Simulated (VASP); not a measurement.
## BaS: elastic constants with PBEsol

Crystal: BaS.

```xyz
2
Lattice="0.0000 3.1663 3.1663 3.1663 0.0000 3.1663 3.1663 3.1663 0.0000" Properties=species:S:1:pos:R:3 pbc="T T T"
Ba    0.0000    0.0000    0.0000
S     3.1663    3.1663    3.1663
```

- Program: VASP 6.6.1
- Task: elastic constants
- Functional: PBEsol
- Potentials or basis: VASP PAW PBE potentials, release 64 (Ba_sv, S)
- Cutoff: 600 eV
- k mesh: 8 × 8 × 8
- Occupations: gaussian, width 0.01 eV
- Spin: no spin polarisation
- Dipole correction: no
- Ions in elastic constants: relaxed
- Further INCAR settings: ALGO = Normal; EDIFF = 1e-08; IBRION = 6; POTIM = 0.015; NSW = 1; ISIF = 3

The elastic constants C11, C12, C44 are 113, 17, 18 GPa and the voigt bulk modulus is 49 GPa. The highest phonon frequency at Γ, LO-TO splitting left out is 152 cm⁻¹.

Phonon frequencies in cm⁻¹ (negative: imaginary):
| q point | frequencies |
| --- | --- |
| (0.000, 0.000, 0.000) | 0 0 0 152 152 152 |

Elastic tensor in Voigt notation (GPa, in the Cartesian axes of the cell as first typed):
```
113  17  17   0   0   0
 17 113  17   0   0   0
 17  17 113   0   0   0
  0   0   0  18   0   0
  0   0   0   0  18   0
  0   0   0   0   0  18
```

Clamped-ion elastic tensor (GPa):
```
113  17  17   0   0   0
 17 113  17   0   0   0
 17  17 113   0   0   0
  0   0   0  18   0   0
  0   0   0   0  18   0
  0   0   0   0   0  18
```

Wall time 14 min on 1 thread of Intel Xeon 6975P-C, with other jobs on the host, peak memory 0.39 GiB.

On the elastic constants: the cell is under a pressure of 0.68 GPa, the mean of the first three numbers on the first "in kB" line of OUTCAR. By the convention of its IBRION = 6 tables, VASP leaves the pressure out of the nine constants of the upper-left block (C11, C12, …, C33). The slopes of stress against strain, which give the moduli and decide stability, include it. So 0.68 GPa was added to those nine, and the others, such as C44, are unchanged. That makes C11 113 GPa in place of 112, and the Voigt bulk modulus 49 GPa in place of 48.

Caveat: the PAW data sets were made with another functional, which shifts forces and pressure a little.
